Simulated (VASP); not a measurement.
# Mo (I4mm) in VASP: single point with PBE

Aim: the single point of Mo with PBE.

Everything below comes from runs of VASP 6.6.1. Logs are shortened: lines on timing, memory, paths and dates and some standing lists are left out, and cuts for length are marked.

### Step 1. The cell of the first run

The structure is tetragonal, space group I4mm (No. 107). The conventional cell has a = 6.321 Å, b = 6.321 Å, c = 6.321 Å, α = 90.00°, β = 90.00°, γ = 90.00°. Within 3.5 Å of Mo (site symmetry 4mm) lie 14 Mo at 2.67 to 3.28 Å. Within 3.5 Å of Mo (site symmetry m) lie 14 Mo at 2.67 to 3.16 Å. Within 3.6 Å of Mo (site symmetry 4mm) lie 14 Mo at 2.74 to 3.28 Å. Mo (site symmetry 2mm) has 14 Mo at 2.74 to 3.16 Å within 3.6 Å.

### Step 2. Single point, PBE (atom 1 (Mo) moved +0.120 Å towards its neighbour atom 4 (Mo) at 3.160 Å)

INCAR reads:

```
ALGO = Fast ; EDIFF = 1E-7
ENCUT = 520 ; GGA = PE
ISIF = 2 ; ISMEAR = 0
KPAR = 2 ; LASPH = T
LCHARG = F ; LREAL = F
LWAVE = F ; NBANDS = 66
NELM = 60 ; PREC = Accurate
SIGMA = 0.15
```

KPOINTS reads:

```
k-points
0
Gamma
  14 14 14
```

POSCAR reads:

```
Mo
1.0
   -3.1604388711     -3.1604388711      3.1604388711
   -3.1604388711      3.1604388711     -3.1604388711
    3.1604388711     -3.1604388711     -3.1604388711
Mo
8
Direct
    0.4810152949      0.4810152949      0.5000000000
    0.0000000000      0.5000000000      0.5000000000
    0.5000000000      0.0000000000      0.5000000000
    0.0000000000      0.0000000000      0.5000000000
    0.5000000000      0.5000000000      0.0000000000
    0.0000000000      0.5000000000      0.0000000000
    0.5000000000      0.0000000000      0.0000000000
    0.0000000000      0.0000000000      0.0000000000
```

Potentials or basis: VASP PAW PBE potentials, release 64 (Mo_sv).

On the command line:

```
$ cat potpaw_PBE.64/Mo_sv/POTCAR > POTCAR
$ mpirun -np 2 vasp_std > vasp.out
```

OUTCAR:

```text
EDIFF = 1E-7
   ENCUT = 520
   GGA = PE
   ISIF = 2
   ISMEAR = 0
   LASPH = T
   LREAL = F
   NELM = 60
   PREC = Accurate

 ion  position               nearest neighbor table
   1  0.481  0.481  0.500-   5 2.67   3 2.67   2 2.67   8 2.67   2 2.81   3 2.81   5 2.81   8 2.81
                             4 3.04   6 3.16   6 3.16   7 3.16   7 3.16   4 3.28
   2  0.000  0.500  0.500-   1 2.67   4 2.74   6 2.74   7 2.74   6 2.74   4 2.74   7 2.74   1 2.81
                             5 3.16   8 3.16   8 3.16   5 3.16   3 3.16   3 3.16
   3  0.500  0.000  0.500-   1 2.67   4 2.74   6 2.74   7 2.74   7 2.74   4 2.74   6 2.74   1 2.81
                             5 3.16   5 3.16   8 3.16   8 3.16   2 3.16   2 3.16
   4  0.000  0.000  0.500-   2 2.74   3 2.74   5 2.74   8 2.74   8 2.74   2 2.74   3 2.74   5 2.74
                             1 3.04   6 3.16   7 3.16   7 3.16   6 3.16   1 3.28
   5  0.500  0.500  0.000-   1 2.67   6 2.74   7 2.74   4 2.74   7 2.74   6 2.74   4 2.74   1 2.81
                             2 3.16   3 3.16   8 3.16   2 3.16   8 3.16   3 3.16
   6  0.000  0.500  0.000-   2 2.74   3 2.74   5 2.74   8 2.74   2 2.74   8 2.74   5 2.74   3 2.74
                             4 3.16   7 3.16   7 3.16   4 3.16   1 3.16   1 3.16
   7  0.500  0.000  0.000-   2 2.74   3 2.74   5 2.74   8 2.74   3 2.74   5 2.74   8 2.74   2 2.74
                             6 3.16   4 3.16   6 3.16   4 3.16   1 3.16   1 3.16
   8  0.000  0.000  0.000-   1 2.67   4 2.74   6 2.74   7 2.74   4 2.74   6 2.74   7 2.74   1 2.81
                             3 3.16   2 3.16   2 3.16   3 3.16   5 3.16   5 3.16

  LATTYP: Found a body centered cubic cell.
 ALAT       =     6.3208777422

  Lattice vectors:

 A1 = (  -3.1604388711,  -3.1604388711,   3.1604388711)
 A2 = (  -3.1604388711,   3.1604388711,  -3.1604388711)
 A3 = (   3.1604388711,  -3.1604388711,  -3.1604388711)

Analysis of symmetry for initial positions (statically):
=====================================================================
 Subroutine PRICEL returns:
 Original cell was already a primitive cell.

 Routine SETGRP: Setting up the symmetry group for a
 body centered cubic supercell.

 Subroutine GETGRP returns: Found  8 space group operations
 (whereof  2 operations were pure point group operations)
 out of a pool of 48 trial point group operations.

The static configuration has the point symmetry C_1h.
 The point group associated with its full space group is C_4v.

Analysis of symmetry for dynamics (positions and initial velocities):
=====================================================================
 Subroutine PRICEL returns:
 Original cell was already a primitive cell.

 Routine SETGRP: Setting up the symmetry group for a
 body centered cubic supercell.

 Subroutine GETGRP returns: Found  8 space group operations
 (whereof  2 operations were pure point group operations)
 out of a pool of 48 trial point group operations.

The dynamic configuration has the point symmetry C_1h.
 The point group associated with its full space group is C_4v.

 Subroutine INISYM returns: Found  8 space group operations
 (whereof  2 operations are pure point group operations),
 and found     1 'primitive' translations

----------------------------------------------------------------------------------------

                                     Primitive cell

  volume of cell :     126.2706

  direct lattice vectors                    reciprocal lattice vectors
    -3.160438871 -3.160438871  3.160438871    -0.158205876 -0.158205876  0.000000000
    -3.160438871  3.160438871 -3.160438871    -0.158205876  0.000000000 -0.158205876
     3.160438871 -3.160438871 -3.160438871     0.000000000 -0.158205876 -0.158205876

  length of vectors
     5.474040699  5.474040699  5.474040699     0.223736895  0.223736895  0.223736895

  position of ions in fractional coordinates (direct lattice)
     0.481015295  0.481015295  0.500000000
     0.000000000  0.500000000  0.500000000
     0.500000000  0.000000000  0.500000000
     0.000000000  0.000000000  0.500000000
     0.500000000  0.500000000  0.000000000
     0.000000000  0.500000000  0.000000000
     0.500000000  0.000000000  0.000000000
     0.000000000  0.000000000  0.000000000

  ion indices of the primitive-cell ions
   primitive index   ion index
                 1           1
                 2           2
                 3           3
                 4           4
                 5           5
                 6           6
                 7           7
                 8           8

----------------------------------------------------------------------------------------

 KPOINTS: k-points

Automatic generation of k-mesh.
 Grid dimensions read from file:
 generate k-points for:   14   14   14

 Generating k-lattice:

  Cartesian coordinates                     Fractional coordinates (reciprocal lattice)
    -0.011300420 -0.011300420  0.000000000     0.071428571  0.000000000  0.000000000
    -0.011300420  0.000000000 -0.011300420     0.000000000  0.071428571  0.000000000
     0.000000000 -0.011300420 -0.011300420     0.000000000  0.000000000  0.071428571

  Length of vectors
     0.015981207  0.015981207  0.015981207

  Shift w.r.t. Gamma in fractional coordinates (k-lattice)
     0.000000000  0.000000000  0.000000000

 Subroutine IBZKPT returns following result:
 ===========================================

 Found    244 irreducible k-points:

 Following reciprocal coordinates:
            Coordinates               Weight
  0.000000  0.000000  0.000000      1.000000
  0.071429  0.000000  0.000000      8.000000
  0.000000  0.000000  0.071429      4.000000
  0.142857  0.000000  0.000000      8.000000
  0.000000  0.000000  0.142857      4.000000
  0.214286  0.000000  0.000000      8.000000
[... 16 lines left out ...]
  0.071429  0.000000  0.214286     16.000000
  0.285714  0.071429  0.000000     16.000000
 [... further k-points ...]
   k-points           NKPTS =    244   k-points in BZ     NKDIM =    244   number of bands    NBANDS=     66
   number of dos      NEDOS =    301   number of ions     NIONS =      8
   total plane-waves  NPLWV =  74088
   dimension x,y,z NGX =    42 NGY =   42 NGZ =   42
   dimension x,y,z NGXF=    84 NGYF=   84 NGZF=   84
   ions per type =               8
   NGX,Y,Z   is equivalent  to a cutoff of  12.76, 12.76, 12.76 a.u.
   NGXF,Y,Z  is equivalent  to a cutoff of  25.51, 25.51, 25.51 a.u.
 SYSTEM =  unknown system
   PREC   = accura    normal or accurate (medium, high low for compatibility)
   ISTART =      0    job   : 0-new  1-cont  2-samecut
   ICHARG =      2    charge: 1-file 2-atom 10-const
   ISPIN  =      1    spin polarized calculation?
   LNONCOLLINEAR =      F non collinear calculations
   LSORBIT =      F    spin-orbit coupling
   LASPH  =      T    aspherical Exc in radial PAW
   ENCUT  =  520.0 eV  38.22 Ry    6.18 a.u.  10.18 10.18 10.18*2*pi/ulx,y,z
   NELM   =     60;   NELMIN=  2; NELMDL= -5     # of ELM steps
   EDIFF  = 0.1E-06   stopping-criterion for ELM
   LREAL  =      F    real-space projection
   EDIFFG = 0.1E-05   stopping-criterion for IOM
   NSW    =      0    number of steps for IOM
   IBRION =     -1    ionic relax: 0-MD 1-quasi-New 2-CG
   NFREE  =      0    steps in history (QN), initial steepest desc. (CG)
   ISIF   =      2    stress and relaxation
   ISYM   =      2    0-nonsym 1-usesym 2-fastsym
   POTIM  = 0.5000    time-step for ionic-motion
   TEBEG  =    0.0;   TEEND  =   0.0 temperature during run
   PSTRESS=    0.0 pullay stress
   NELECT =     112.0000    total number of electrons
   NUPDOWN=      -1.0000    fix difference up-down
   EMIN   =  10.00;   EMAX   =-10.00  energy-range for DOS
   EFERMI =   0.00;   METHOD = LEGACY
   ISMEAR =     0;   SIGMA  =   0.15  broadening in eV -4-tet -1-fermi 0-gaus
   EFERMI_NEDOS =   21; number of points for ismear=-14 and -15
   IALGO  =     68    algorithm
   IMIX   =      4    mixing-type and parameters
     AMIX     =   0.40;   BMIX     =  1.00
     AMIX_MAG =   1.60;   BMIX_MAG =  1.00
  volume/ion in A,a.u.               =      15.78       106.51
  Fermi-wavevector in a.u.,A,eV,Ry     =   1.572945  2.972434 33.662922  2.474155
  Thomas-Fermi vector in A             =   2.674303
   LORBIT       =      0    0 simple, 1 ext, 2 COOP (PROOUT), +10 PAW based schemes
   GGA     = PE    functional components
   LHFCALC =     F    Hartree Fock is set to
   AEXX    =    0.0000 exact exchange contribution
   IVDW    =     0    specifies the selected vdW correction
   LEPSILON=     F    determine dielectric tensor
   LRPA    =     F    only Hartree local field effects (RPA)
 non-spin polarized calculation
 RMM-DIIS sequential band-by-band and
 Gauss-broadening in eV      SIGMA  =   0.15
  energy-cutoff  :      520.00
  volume of cell :      126.27
 maximum number of plane-waves:      3463
 NGX is ok and might be reduce to    42

 number of electron     112.0000022 magnetization

 Free energy of the ion-electron system (eV)
  ---------------------------------------------------
  ext. energy  EPLUGINS =         0.00000000
  ---------------------------------------------------
  free energy    TOTEN  =       -87.41957881 eV

  energy without entropy =      -87.35846400  energy(sigma->0) =      -87.38902141

 E-fermi :  12.4519     XC(G=0): -13.3340

 val. band max:       12.4508823344   @ k =  -0.3571  -0.4286   0.1429
 cond. band min:      12.4560944790   @ k =   0.0714   0.0714   0.1429
 fundamental gap:      0.0052121447
 Fermi energy:        12.4519446533

 k-point     1 :       0.0000    0.0000    0.0000
  band No.  band energies     occupation
      1     -48.8418      2.00000
      2     -48.5912      2.00000
      3     -48.5872      2.00000
      4     -48.5835      2.00000
      5     -48.5835      2.00000
      6     -48.5835      2.00000
[... 58 lines left out ...]
     65      14.7253      0.00000
     66      14.7284      0.00000

 k-point     2 :       0.0714    0.0000    0.0000
  band No.  band energies     occupation
      1     -48.8386      2.00000
      2     -48.5920      2.00000
      3     -48.5880      2.00000
      4     -48.5846      2.00000
      5     -48.5836      2.00000
      6     -48.5835      2.00000
[... 58 lines left out ...]
     65      14.7909      0.00000
     66      14.9025      0.00000

 k-point     3 :       0.0000    0.0000    0.0714
  band No.  band energies     occupation
      1     -48.8386      2.00000
      2     -48.5912      2.00000
      3     -48.5898      2.00000
      4     -48.5853      2.00000
      5     -48.5835      2.00000
      6     -48.5826      2.00000
[... 1438 lines left out ...]
     65      14.2293      0.00000
     66      14.8273      0.00000

 k-point    24 :       0.2857    0.0714    0.0000
  band No.  band energies     occupation
      1     -48.7816      2.00000
      2     -48.6455      2.00000
      3     -48.6001      2.00000
      4     -48.5917      2.00000
      5     -48.5757      2.00000
      6     -48.5739      2.00000
[... 58 lines left out ...]
     65      14.2192      0.00000
     66      14.4979      0.00000

 [... further k-points ...]

------------------------ aborting loop because EDIFF is reached ----------------------------------------

  FORCE on cell =-STRESS in cart. coord.  units (eV):
  Direction    XX          YY          ZZ          XY          YZ          ZX
  --------------------------------------------------------------------------------------
  -------------------------------------------------------------------------------------
  Total        1.1107199      0.6587489      0.6587489     -0.0000000      0.0000000      0.0000000
  in kB       14.0933087      8.3584997      8.3584997     -0.0000000      0.0000000      0.0000000
  external PRESSURE =      10.2701027 kB  Pullay stress =       0.0000000 kB

 VOLUME and BASIS-vectors are now :
 -----------------------------------------------------------------------------
  energy-cutoff  :      520.00
  volume of cell :      126.27
      direct lattice vectors                 reciprocal lattice vectors
    -3.160438871 -3.160438871  3.160438871    -0.158205876 -0.158205876  0.000000000
    -3.160438871  3.160438871 -3.160438871    -0.158205876  0.000000000 -0.158205876
     3.160438871 -3.160438871 -3.160438871     0.000000000 -0.158205876 -0.158205876

 POSITION                                       TOTAL-FORCE (eV/Angst)
 -----------------------------------------------------------------------------------
     -1.46022     -1.58022     -1.58022        -1.458217     -0.000000     -0.000000
      0.00000      0.00000     -3.16044         0.133762      0.167874     -0.167874
      0.00000     -3.16044      0.00000         0.133762     -0.167874      0.167874
      1.58022     -1.58022     -1.58022         0.765074      0.000000     -0.000000
     -3.16044      0.00000      0.00000         0.133762     -0.167874     -0.167874
     -1.58022      1.58022     -1.58022         0.079048     -0.000000     -0.000000
     -1.58022     -1.58022      1.58022         0.079048      0.000000     -0.000000
      0.00000      0.00000      0.00000         0.133762      0.167874      0.167874
 -----------------------------------------------------------------------------------
    total drift:                                0.000114     -0.000000     -0.000000

  FREE ENERGIE OF THE ION-ELECTRON SYSTEM (eV)
  ---------------------------------------------------
  free  energy   TOTEN  =       -87.4195788147 eV

  energy  without entropy=      -87.3584640048  energy(sigma->0) =      -87.38902141
```

Run time: 14 min. Hardware: 2 MPI ranks of Intel Xeon 6975P-C (Granite Rapids), shared host; peak memory 1.2 GiB.

Results:

```yaml
Free_energy: -87.4196 eV
Pressure: 1.0 GPa
Largest_force: 1.458 eV/Å
Band_gap_on_the_k_mesh: zero (bands 56 and 57 overlap by 2.21 eV)
```

Forces on the atoms (eV/Å):
```
Mo  -1.458  0.000  0.000
Mo   0.134  0.168 -0.168
Mo   0.134 -0.168  0.168
Mo   0.765  0.000  0.000
Mo   0.134 -0.168 -0.168
Mo   0.079  0.000  0.000
Mo   0.079  0.000  0.000
Mo   0.134  0.168  0.168
```

Stress tensor (GPa, compression positive):
```
1.41 0.00 0.00
0.00 0.84 0.00
0.00 0.00 0.84
```

Caveat: the cell differs from its parent crystal (atom 1 (Mo) moved +0.120 Å towards its neighbour atom 4 (Mo) at 3.160 Å); forces of over 1 eV/Å act on the atoms, so gaps and moduli don't describe the material at rest.
